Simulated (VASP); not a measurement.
MgSe (gw), 2 atoms in the cell. The structure is orthorhombic, space group Imm2 (No. 44). The conventional cell has a = 4.156 Å, b = 4.240 Å, c = 5.878 Å, α = 90.00°, β = 90.00°, γ = 90.00°. Mg (site symmetry mm2) has 4 Se at 2.56 to 2.57 Å within 3.4 Å. Within 3.4 Å of Se (site symmetry mm2) lie 4 Mg at 2.56 to 2.57 Å. 

- Program: VASP 6.6.1
- Task: G0W0 quasiparticle levels
- Functional: PBEsol
- Potentials or basis: VASP PAW PBE potentials, release 64 (Mg_GW, Se_GW)
- Cutoff: 500 eV
- k mesh: 4 × 4 × 4
- Occupations: gaussian, width 0.01 eV
- Spin: no spin polarisation
- Dipole correction: no
- GW scheme: G0W0
- GW iterations: 1
- Cutoff of the response function: 100
- Frequency points: 48
- Empty bands: 117
- Further INCAR settings: ALGO = EVGW0; EDIFF = 1e-08; NBANDS = 121

Potentials or basis: VASP PAW PBE potentials, release 64 (Mg_GW, Se_GW).

Run with:

```console
$ cat potpaw_PBE.64/Mg_GW/POTCAR potpaw_PBE.64/Se_GW/POTCAR > POTCAR
$ cp INCAR.step1 INCAR
$ mpirun -np 1 vasp_std > vasp.out
$ cp INCAR.step2 INCAR
$ mpirun -np 1 vasp_std > vasp.out
$ cp INCAR.step3 INCAR
$ mpirun -np 1 vasp_std > vasp.out
```

Hardware: 1 thread of Intel(R) Xeon(R) 6975P-C (Granite Rapids), with other jobs on the host.

Question: How long does it take, and how much memory?

Answer: Run time: 2.9 min on 1 thread of Intel(R) Xeon(R) 6975P-C (Granite Rapids) (shared host), peak memory 0.82 GiB. Counts: k points 18.
